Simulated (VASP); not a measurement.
Write the native input for VASP 6.6.1 that does the following.

```
Task                   : single point
Functional             : PBE
Potentials or basis    : VASP PAW PBE potentials, release 64 (Cs_sv, Sn_d, I)
Cutoff                 : 500 eV
k mesh                 : 4 × 4 × 4
Occupations            : gaussian, width 0.1 eV
Spin                   : no spin polarisation
Dipole correction      : no
Further INCAR settings : ALGO = Normal; EDIFF = 1e-06; NBANDS = 30
```

The structure of CsSnI3 lies in POSCAR:

```
CsSnI3
1.0
    6.2057000000      0.0000000000      0.0000000000
    0.0000000000      6.2057000000      0.0000000000
    0.0000000000      0.0000000000      6.2057000000
Cs Sn I
1 1 3
Direct
    0.0000000000      0.0000000000      0.0000000000
    0.5000000000      0.5000000000      0.5000000000
    0.0000000000      0.5000000000      0.5000000000
    0.5000000000      0.0000000000      0.5000000000
    0.5000000000      0.5000000000      0.0000000000
```

The input as run:

INCAR

```
ALGO = Normal
EDIFF = 1E-6
ENCUT = 500
GGA = PE
GGA_COMPAT = False
ISIF = 2
ISMEAR = 0
LASPH = True
LCHARG = False
LREAL = False
LWAVE = False
NBANDS = 30
NELM = 120
PREC = Accurate
SIGMA = 0.1
```

KPOINTS

```
k-points
0
Gamma
  4 4 4
```

Potentials or basis: VASP PAW PBE potentials, release 64 (Cs_sv, Sn_d, I).

Run with:

```console
$ cat potpaw_PBE.64/Cs_sv/POTCAR potpaw_PBE.64/Sn_d/POTCAR potpaw_PBE.64/I/POTCAR > POTCAR
$ mpirun -np 1 vasp_std > vasp.out
```

Results of the run:

```yaml
Pressure: 0.8 GPa
Band_gap_on_the_k_mesh: 0.30 eV
```

Caveat: semilocal functionals underestimate gaps, and a narrow one can read as zero; spin-orbit coupling is left out, which moves the levels of the heavy elements.

Wall time 2.2 min on 1 thread of Intel(R) Xeon(R) Processor (Emerald Rapids), with other jobs on the host, peak memory 0.35 GiB.
